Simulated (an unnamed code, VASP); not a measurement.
**One calculation of LiNbO3, two programs**

The input INCAR:

```
PREC = Accurate ; ENCUT = 520
EDIFF = 1E-7 ; ISMEAR = 0
SIGMA = 0.05 ; LREAL = False
LASPH = True ; NELM = 80
ALGO = Normal ; ISIF = 2
LWAVE = False ; LCHARG = False
GGA = PE ; NBANDS = 45
```

KPOINTS

```
Automatic mesh
0
Gamma
  6 6 6
```

POSCAR

```
LiNbO3
1.0
    2.5948427099      1.4981331371      4.6721811297
   -2.5948427099      1.4981331371      4.6721811297
    0.0000000000     -2.9962662741      4.6721811297
Li Nb O
2 2 6
Direct
    0.2990681624      0.4036227300      0.1869050648
    0.7816289705      0.7816289705      0.7816289705
    0.0004207091      0.0004207091      0.0004207091
    0.5004207091      0.5004207091      0.5004207091
    0.1105883052      0.3579662670      0.7210657481
    0.7210657481      0.1105883052      0.3579662670
    0.3579662670      0.7210657481      0.1105883052
    0.2210657481      0.8579662670      0.6105883052
    0.8579662670      0.6105883052      0.2210657481
    0.6105883052      0.2210657481      0.8579662670
```

Input for the unnamed code:

```yaml
crystal:
  lattice:
    - [2.5948427099, 1.4981331371, 4.6721811297]
    - [-2.5948427099, 1.4981331371, 4.6721811297]
    - [0.0, -2.9962662741, 4.6721811297]
  atoms:
    - { symbol: Li, position: [0.2990681624, 0.40362273, 0.1869050648] }
    - { symbol: Li, position: [0.7816289705, 0.7816289705, 0.7816289705] }
    - { symbol: Nb, position: [0.0004207091, 0.0004207091, 0.0004207091] }
    - { symbol: Nb, position: [0.5004207091, 0.5004207091, 0.5004207091] }
    - { symbol: O, position: [0.1105883052, 0.357966267, 0.7210657481] }
    - { symbol: O, position: [0.7210657481, 0.1105883052, 0.357966267] }
    - { symbol: O, position: [0.357966267, 0.7210657481, 0.1105883052] }
    - { symbol: O, position: [0.2210657481, 0.857966267, 0.6105883052] }
    - { symbol: O, position: [0.857966267, 0.6105883052, 0.2210657481] }
    - { symbol: O, position: [0.6105883052, 0.2210657481, 0.857966267] }
basis:
  ecutwfc: 420
kpoints:
  mp_grid: { grid: [6, 6, 6] }
hamiltonian:
  xc: pbe
scf:
  occupations: { method: gaussian, width: 0.05 }
output:
  forces: true
  stress: true
  eigenvalues: true
```

Alike in both runs: task single point; functional PBE; k mesh 6 × 6 × 6; occupations gaussian, width 0.05 eV; no spin polarisation.

```csv
,VASP,unnamed code
version,VASP 6.6.1,unnamed code
potentials or method,"VASP PAW PBE potentials, release 64 (Li_sv, Nb_sv, O), cutoff 520 eV","scalar-relativistic, plane waves, PAW"
valence electrons in the cell,68,68
```

|  | VASP | unnamed code | unnamed code less VASP |
| --- | --- | --- | --- |
| gap on the k mesh at the Fermi level (eV) | 3.45 | 3.47 | +0.014 |
| least direct gap on the mesh (eV) | 3.49 | 3.50 | +0.012 |
| rms of the force components (eV/Å) | 0.546 | 0.534 | -0.0118 |

Atom by atom the forces differ by 0.018 eV/Å (rms over components). With one functional, cell and mesh, what is left measures potentials, basis and numerics.

Noted on VASP's run: the cutoff is short for stress, so the pressure is rough.

Cost of the runs:

|  | unnamed code | VASP |
| --- | --- | --- |
| wall time | 44 s | not given |
| run on | 2 threads | 1 core |
| processor | Intel Xeon at 2.5 GHz (Skylake/Cascade Lake) | AMD EPYC 9R45 (Zen 5) |
| launch command | `dft run input.yaml --threads 2 --pin off --max-ram 5120MiB --backend cpu --events-out ev --progress --plain --runs-dir out` | `mpirun -np 1 vasp_std > vasp.out` |

Each run was timed once on a host shared with other jobs, which can slow it. A run may also have computed things that aren't shown. The unnamed code was a development build. These times show the scale of the cost.
